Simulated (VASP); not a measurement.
# Ni (Fm-3m) in VASP: a series of runs, part 2 of 2

VASP 6.6.1.

## 4. Single point, LDA (11.24 Å³/atom)

This run uses another cell than the first one, of 11.24 Å³/atom.

Contents of INCAR:

```
SYSTEM = Ni
ALGO = Normal
EDIFF = 1E-7
ENCUT = 520
ISIF = 2
ISMEAR = 0
LASPH = .True.
LCHARG = .True.
LELF = .True.
LREAL = .False.
LVHAR = .True.
LWAVE = .False.
NBANDS = 11
NELM = 80
PREC = Accurate
SIGMA = 0.15
```

Contents of KPOINTS:

```
k-points
0
Gamma
  24 24 24
  0 0 0
```

Contents of POSCAR:

```
Ni
1.0
    0.0000000000      1.7780249946      1.7780249946
    1.7780249946      0.0000000000      1.7780249946
    1.7780249946      1.7780249946      0.0000000000
Ni
1
Direct
    0.0000000000      0.0000000000      0.0000000000
```

Potentials or basis: VASP PAW LDA potentials, release 64 (Ni).

Command:

```console
$ cat potpaw_LDA.64/Ni/POTCAR > POTCAR
$ mpirun -np 1 vasp_std > vasp.out
```

OUTCAR:

```text
SYSTEM = Ni
   EDIFF = 1E-7
   ENCUT = 520
   ISIF = 2
   ISMEAR = 0
   LASPH = .True.
   LREAL = .False.
   NELM = 80
   PREC = Accurate

 ion  position               nearest neighbor table
   1  0.000  0.000  0.000-

  LATTYP: Found a face centered cubic cell.
 ALAT       =     3.5560499892

  Lattice vectors:

 A1 = (   0.0000000000,   1.7780249946,   1.7780249946)
 A2 = (   1.7780249946,   0.0000000000,   1.7780249946)
 A3 = (   1.7780249946,   1.7780249946,   0.0000000000)
[... 513 lines left out ...]
     10      32.4367      0.00000
     11      36.2681      0.00000

 [... further k-points ...]

------------------------ aborting loop because EDIFF is reached ----------------------------------------

  FORCE on cell =-STRESS in cart. coord.  units (eV):
  Direction    XX          YY          ZZ          XY          YZ          ZX
  --------------------------------------------------------------------------------------
  -------------------------------------------------------------------------------------
  Total       -1.5774050     -1.5774050     -1.5774050     -0.0000000      0.0000000     -0.0000000
  in kB     -224.8071957   -224.8071957   -224.8071957     -0.0000000      0.0000000     -0.0000000
  external PRESSURE =    -224.8071957 kB  Pullay stress =       0.0000000 kB

 VOLUME and BASIS-vectors are now :
 -----------------------------------------------------------------------------
  energy-cutoff  :      520.00
  volume of cell :       11.24
      direct lattice vectors                 reciprocal lattice vectors
     0.000000000  1.778024995  1.778024995    -0.281210895  0.281210895  0.281210895
     1.778024995  0.000000000  1.778024995     0.281210895 -0.281210895  0.281210895
     1.778024995  1.778024995  0.000000000     0.281210895  0.281210895 -0.281210895

 POSITION                                       TOTAL-FORCE (eV/Angst)
 -----------------------------------------------------------------------------------
      0.00000      0.00000      0.00000         0.000000      0.000000      0.000000
 -----------------------------------------------------------------------------------
    total drift:                                0.000000      0.000000      0.000000

  FREE ENERGIE OF THE ION-ELECTRON SYSTEM (eV)
  ---------------------------------------------------
  free  energy   TOTEN  =        -6.4624537934 eV

  energy  without entropy=       -6.4213297979  energy(sigma->0) =       -6.44189180
```

stdout:

```text
POSCAR found type information on POSCAR Ni
 POSCAR found :  1 types and       1 ions
 scaLAPACK will be used
 LDA part: xc-table for (Slater(with rela. corr.)+CA(PZ))
 , standard interpolation
 POSCAR, INCAR and KPOINTS ok, starting setup
 FFT: planning ... GRIDC
 FFT: planning ... GRID_SOFT
 FFT: planning ... GRID
 WAVECAR not read
 entering main loop
```

Wall time 78 s (1 thread of Intel Xeon Platinum 8259CL at 2.50GHz (Skylake/Cascade Lake), shared host); peak memory 0.16 GiB.

What came out:

```
Free energy            : -6.4625 eV
Pressure               : -22.5 GPa
Band gap on the k mesh : zero (bands 5 and 6 overlap by 0.90 eV)
```

Levels at points of the mesh, in eV from the Fermi level:
```csv
k point,band 1,band 2,band 3,band 4,band 5,band 6,band 7,band 8,band 9,band 10
"(0.00, 0.00, 0.00)",-8.58,-1.79,-1.79,-1.79,-0.71,-0.71,23.65,27.18,27.18,27.18
"(0.50, 0.00, 0.00)",-4.25,-1.81,-1.81,-0.03,-0.02,-0.02,5.83,22.18,24.21,24.21
"(0.50, 0.50, 0.00)",-4.07,-3.53,-0.01,0.15,0.15,2.61,9.28,14.66,14.66,19.68
```

Caveat: the cell stands under tension; the run has no spin polarisation. Spin polarisation is off, so any magnetic state and its effect on volume and gap are missing.

## 5. Single point, LDA (11.84 Å³/atom)

This run uses another cell than the first one, of 11.84 Å³/atom.

Contents of INCAR:

```
  PREC = Accurate
  ENCUT = 520
  EDIFF = 1E-6
  ISMEAR = 0
  SIGMA = 0.15
  LREAL = F
  LASPH = T
  NELM = 100
  ALGO = Normal
  ISIF = 2
  LWAVE = F
  LCHARG = F
  NBANDS = 11
```

Contents of KPOINTS:

```
regular mesh
0
Gamma
  24 24 24
```

Contents of POSCAR:

```
Ni
1.0
    0.0000000000      1.8092629499      1.8092629499
    1.8092629499      0.0000000000      1.8092629499
    1.8092629499      1.8092629499      0.0000000000
Ni
1
Direct
    0.0000000000      0.0000000000      0.0000000000
```

Potentials or basis: VASP PAW LDA potentials, release 64 (Ni).

Command:

```console
$ cat potpaw_LDA.64/Ni/POTCAR > POTCAR
$ mpirun -np 1 vasp_std > vasp.out
```

OUTCAR:

```text
PREC = Accurate
   ENCUT = 520
   EDIFF = 1E-6
   ISMEAR = 0
   LREAL = F
   LASPH = T
   NELM = 100
   ISIF = 2

 ion  position               nearest neighbor table
   1  0.000  0.000  0.000-

  LATTYP: Found a face centered cubic cell.
 ALAT       =     3.6185258998

  Lattice vectors:

 A1 = (   0.0000000000,   1.8092629499,   1.8092629499)
 A2 = (   1.8092629499,   0.0000000000,   1.8092629499)
 A3 = (   1.8092629499,   1.8092629499,   0.0000000000)

Analysis of symmetry for initial positions (statically):
=====================================================================
 Subroutine PRICEL returns:
 Original cell was already a primitive cell.

 Routine SETGRP: Setting up the symmetry group for a
 face centered cubic supercell.

 Subroutine GETGRP returns: Found 48 space group operations
 (whereof 48 operations were pure point group operations)
 out of a pool of 48 trial point group operations.

The static configuration has the point symmetry O_h .

Analysis of symmetry for dynamics (positions and initial velocities):
=====================================================================
 Subroutine PRICEL returns:
[... 168 lines left out ...]
      3       6.0532      2.00000
      4       6.0532      2.00000
      5       7.0493      2.00000
      6       7.0493      2.00000
      7      30.9208      0.00000
      8      34.0444      0.00000
      9      34.0444      0.00000
     10      34.0444      0.00000
     11      36.8441      0.00000
[... 309 lines left out ...]
 k-point    24 :       0.4583    0.0417    0.0000
  band No.  band energies     occupation
      1       3.6975      2.00000
      2       6.0183      2.00000
      3       6.0732      2.00000
      4       7.0044      2.00000
      5       7.6764      1.23040
      6       7.9964      0.00645
      7      13.9464      0.00000
      8      29.2446      0.00000
      9      30.2438      0.00000
     10      30.8604      0.00000
     11      34.7297      0.00000

 [... further k-points ...]

------------------------ aborting loop because EDIFF is reached ----------------------------------------

  FORCE on cell =-STRESS in cart. coord.  units (eV):
  Direction    XX          YY          ZZ          XY          YZ          ZX
  --------------------------------------------------------------------------------------
  -------------------------------------------------------------------------------------
  Total       -2.1092440     -2.1092440     -2.1092440     -0.0000000      0.0000000     -0.0000000
  in kB     -285.3003669   -285.3003669   -285.3003669     -0.0000000      0.0000000     -0.0000000
  external PRESSURE =    -285.3003669 kB  Pullay stress =       0.0000000 kB

 VOLUME and BASIS-vectors are now :
 -----------------------------------------------------------------------------
  energy-cutoff  :      520.00
  volume of cell :       11.84
      direct lattice vectors                 reciprocal lattice vectors
     0.000000000  1.809262950  1.809262950    -0.276355629  0.276355629  0.276355629
     1.809262950  0.000000000  1.809262950     0.276355629 -0.276355629  0.276355629
     1.809262950  1.809262950  0.000000000     0.276355629  0.276355629 -0.276355629

 POSITION                                       TOTAL-FORCE (eV/Angst)
 -----------------------------------------------------------------------------------
      0.00000      0.00000      0.00000        -0.000000      0.000000     -0.000000
 -----------------------------------------------------------------------------------
    total drift:                                0.000000      0.000000      0.000000

  FREE ENERGIE OF THE ION-ELECTRON SYSTEM (eV)
  ---------------------------------------------------
  free  energy   TOTEN  =        -6.3657504034 eV

  energy  without entropy=       -6.3227421907  energy(sigma->0) =       -6.34424630
```

Run time: 89 s. Hardware: 1 thread of Intel Xeon Platinum 8259CL at 2.50GHz (Skylake/Cascade Lake), shared host; peak memory 0.16 GiB.

Results:

* Free energy: -6.3658 eV
* Pressure: -28.5 GPa
* Band gap on the k mesh: zero (bands 5 and 6 overlap by 0.83 eV)

Levels at points of the mesh, in eV from the Fermi level:
```
           k point  band 3  band 4  band 5  band 6  band 7  band 8
(0.00, 0.00, 0.00)   -1.65   -1.65   -0.66   -0.66   23.21   26.34
(0.50, 0.00, 0.00)   -1.68   -0.02   -0.02    0.07    5.49   21.77
(0.50, 0.50, 0.00)   -0.02    0.13    0.13    2.59    8.84   14.20
```

Caveat: the cell stands under tension; the run has no spin polarisation.

## 6. Summary

```csv
cell,gap on the mesh (eV),pressure (GPa)
"a = 2.421 Å, angles 60.0°, 1 atom",none,-1.0
"a = 2.469 Å, angles 60.0°, 1 atom",none,-13.7
"a = 2.515 Å, angles 60.0°, 1 atom",none,-22.5
"a = 2.559 Å, angles 60.0°, 1 atom",none,-28.5
```

Alike in all rows: task single point; level LDA; potentials or basis VASP PAW LDA potentials, release 64 (Ni); no spin polarisation; k mesh 24 × 24 × 24; cutoff (eV) 520; smearing gaussian 0.15 eV.

Caveats: the run has no spin polarisation; the cell stands under tension (at least some runs).

Total energies depend on the potentials used, so only differences within one code and one set of settings carry meaning.
